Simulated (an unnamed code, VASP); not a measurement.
Si in VASP and in the unnamed code

Contents of POSCAR:

```
Si
1.0
    3.8438634368      0.0000000000      0.0000000000
   -1.9219317184      3.3288833850      0.0000000000
    0.0000000000      0.0000000000      6.3126789988
Si
4
Direct
    0.3333333333      0.6666666667     -0.0004601551
    0.6666666667      0.3333333333      0.4995398449
    0.3333333333      0.6666666667      0.3744601551
    0.6666666667      0.3333333333      0.8744601551
```

File INCAR.step1:

```
SYSTEM = Si
PREC = Accurate
ENCUT = 520
EDIFF = 1E-5
ISMEAR = 0
SIGMA = 0.01
LREAL = .FALSE.
LASPH = .TRUE.
NELM = 60
ALGO = Normal
ISIF = 2
LWAVE = .TRUE.
LCHARG = .FALSE.
GGA = PE
NBANDS = 16
```

The input INCAR.step2:

```
SYSTEM = Si
PREC = Accurate
ENCUT = 520
EDIFF = 1E-6
ISMEAR = 0
SIGMA = 0.01
LREAL = .FALSE.
LASPH = .TRUE.
NELM = 60
ALGO = Normal
ISIF = 2
LWAVE = .FALSE.
LCHARG = .FALSE.
GGA = PE
LHFCALC = .TRUE.
HFSCREEN = 0.2079
PRECFOCK = Normal
ISTART = 1
NBANDS = 16
```

KPOINTS

```
Automatic mesh
0
G
  6 6 4
  0 0 0
```

Input for the unnamed code:

```yaml
crystal:
  lattice:
    - [3.8438634368, 0.0, 0.0]
    - [-1.9219317184, 3.328883385, 0.0]
    - [0.0, 0.0, 6.3126789988]
  atoms:
    - { symbol: Si, position: [0.3333333333, 0.6666666667, -0.0004601551] }
    - { symbol: Si, position: [0.6666666667, 0.3333333333, 0.4995398449] }
    - { symbol: Si, position: [0.3333333333, 0.6666666667, 0.3744601551] }
    - { symbol: Si, position: [0.6666666667, 0.3333333333, 0.8744601551] }
basis:
  ecutwfc: 420
kpoints:
  mp_grid: { grid: [6, 6, 4] }
  band_path:
    path:
      - [0.0, 0.0, 0.0]
      - [0.0, 0.0, 0.0]
      - [0.5, 0.0, 0.0]
      - [0.5, 0.0, 0.0]
      - [0.3333333333, 0.3333333333, 0.0]
      - [0.0, 0.0, 0.5]
    npoints: 1
hamiltonian:
  xc: hse06
  pseudopotentials: { kind: paw, paw: { folder: soft_1 } }
scf:
  occupations: { method: fixed }
  n_extra_bands: 6
output:
  eigenvalues: true
```

Alike in both runs: task single point; functional HSE06; k mesh 6 × 6 × 4; no spin polarisation.

```csv
,VASP,unnamed code
version,VASP 6.6.1,unnamed code
potentials or method,"VASP PAW PBE potentials, release 64 (Si)","scalar-relativistic, plane waves, PAW"
plane-wave cutoff (eV),520,420
occupations,"gaussian, width 0.01 eV",fixed
valence electrons in the cell,16,16
```

```tsv
	VASP	unnamed code	unnamed code less VASP
gap on the k mesh at the Fermi level (eV)	0.96	0.95	-0.011
least direct gap on the mesh (eV)	1.62	1.61	-0.010
```

How long it took:

- unnamed code: 22 s of wall time on 4 threads of an Intel Xeon Platinum 8488C (Sapphire Rapids), started by `dft run input.yaml --threads 4 --pin off --max-ram 10240MiB --backend cpu --events-out ev --progress --plain --runs-dir out`.

Each run was timed once on a host shared with other jobs, which can slow it. A run may also have computed things that aren't shown. The unnamed code was a development build. These times show the scale of the cost.
